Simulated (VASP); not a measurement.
Ga4P3N:

```xyz
8
Lattice="3.7366 0.0000 0.0000 -1.8683 3.2360 0.0000 0.0000 0.0000 12.2700" Properties=species:S:1:pos:R:3 pbc="T T T"
N     1.8683    1.0787   -0.0252
P     1.8683    1.0787    6.1280
P     0.0000    2.1574    9.3716
P     0.0000    2.1574    2.8884
Ga    1.8683    1.0787   10.2694
Ga    1.8683    1.0787    3.7485
Ga    0.0000    2.1574    7.0001
Ga    0.0000    2.1574    0.4967
```

* Program: VASP 6.6.1
* Task: relaxation of cell and atoms
* Functional: r2SCAN
* Potentials or basis: VASP PAW PBE potentials, release 64 (N, P, Ga_d)
* Cutoff: 600 eV
* k mesh: 12 × 12 × 2
* Occupations: fermi-dirac, width 0.02 eV
* Spin: no spin polarisation

At the start: pressure -3.0 GPa; volume 18.55 Å³/atom.

Question: How do energy, volume and symmetry change on relaxing?

Answer: Over 16 steps the energy falls by 5.8 meV/atom and the volume is 17.96 Å³/atom (-3.1 %); space group P3m1 (No. 156, to 0.1 Å) before and after.

The path:
| step | energy change (eV) | largest force (eV/Å) | pressure (GPa) | volume (Å³) |
| --- | --- | --- | --- | --- |
| 1 | 0.0000 | 0.1414 | -3.01 | 148.37 |
| 2 | -0.0274 | 0.2812 | 2.09 | 141.00 |
| 3 | -0.0456 | 0.1233 | -0.03 | 143.77 |
| 4 | -0.0456 | 0.1278 | 0.12 | 143.68 |
| 5 | -0.0463 | 0.0503 | 0.14 | 143.54 |
| 6 | -0.0463 | 0.0413 | 0.10 | 143.56 |
| 7 | -0.0464 | 0.0095 | -0.06 | 143.78 |
| 8 | -0.0464 | 0.0155 | 0.03 | 143.71 |
| 9 | -0.0464 | 0.0094 | -0.06 | 143.75 |
| 10 | -0.0464 | 0.0125 | -0.02 | 143.73 |
| 11 | -0.0464 | 0.0105 | -0.02 | 143.73 |
| 12 | -0.0464 | 0.0052 | 0.02 | 143.71 |
| 13 | -0.0464 | 0.0058 | 0.02 | 143.70 |
| 14 | -0.0464 | 0.0037 | -0.03 | 143.73 |
| 15 | -0.0464 | 0.0054 | 0.00 | 143.71 |
| 16 | -0.0464 | 0.0037 | -0.01 | 143.72 |

Final structure:
```xyz
8
Lattice="3.6961 0.0000 0.0000 -1.8480 3.2009 0.0000 0.0000 0.0000 12.1475" Properties=species:S:1:pos:R:3 pbc="T T T"
N     1.8480    1.0670   12.1235
P     1.8480    1.0670    6.0669
P     0.0000    2.1339    9.2772
P     0.0000    2.1339    2.8577
Ga    1.8480    1.0670   10.1613
Ga    1.8480    1.0670    3.7130
Ga    0.0000    2.1339    6.9300
Ga    0.0000    2.1339    0.4975
```

Caveat: the PAW data sets were made with another functional, which shifts forces and pressure a little.

The r2SCAN cell relaxation behind this (8 atoms in its input) took 35 min of wall time on 4 MPI ranks of Intel Xeon Platinum 8488C (Sapphire Rapids). Launch command: `mpirun -np 4 vasp_std > vasp.out`. The host was shared with other jobs, which can slow a run.
